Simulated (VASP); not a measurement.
A run of VASP 6.6.1 is set up as follows.

INCAR

```
SYSTEM = Re
ALGO     = Normal         ! electronic algorithm
EDIFF    = 1E-7           ! SCF threshold, eV
ENCUT    = 520            ! plane-wave cutoff, eV
GGA      = PE             ! functional
ISIF     = 2              ! what is computed and relaxed
ISMEAR   = 0              ! smearing method
LASPH    = .TRUE.         ! aspherical terms in the spheres
LCHARG   = .TRUE.         ! write CHGCAR
LELF     = .TRUE.         ! ELF
LREAL    = .FALSE.        ! projectors in reciprocal space
LVHAR    = .TRUE.       
LWAVE    = .FALSE.        ! write WAVECAR
NBANDS   = 14             ! bands
NELM     = 60             ! most SCF steps
PREC     = Accurate       ! precision mode
SIGMA    = 0.15           ! smearing width, eV
```

Contents of KPOINTS:

```
k-points
0
G
  18 18 10
  0 0 0
```

The input POSCAR:

```
Re
1.0
    2.7286000000      0.0000000000      0.0000000000
   -1.3643000000      2.3630369168      0.0000000000
    0.0000000000      0.0000000000      4.4842238099
Re
2
Direct
    0.3333333333      0.6666666667      0.2500000000
    0.6666666667      0.3333333333      0.7500000000
```

Potentials or basis: VASP PAW PBE potentials, release 64 (Re).

The run is started by

```console
$ cat potpaw_PBE.64/Re/POTCAR > POTCAR
$ mpirun -np 1 vasp_std > vasp.out
```

(1) Estimate the pressure.

(2) Predict the band gap on the k mesh.

Answers

(1) 13.0 GPa.

(2) zero (bands 7 and 8 overlap by 3.21 eV).

Caveat: the stress differs along the axes, from 7 to 16 GPa; spin-orbit coupling is left out, which moves the levels of the heavy elements.

Timing: the PBE single point behind this (2 atoms in its input) took 38 s of wall time on one MPI rank of Intel Xeon 6975P-C (Granite Rapids). The host was shared with other jobs.
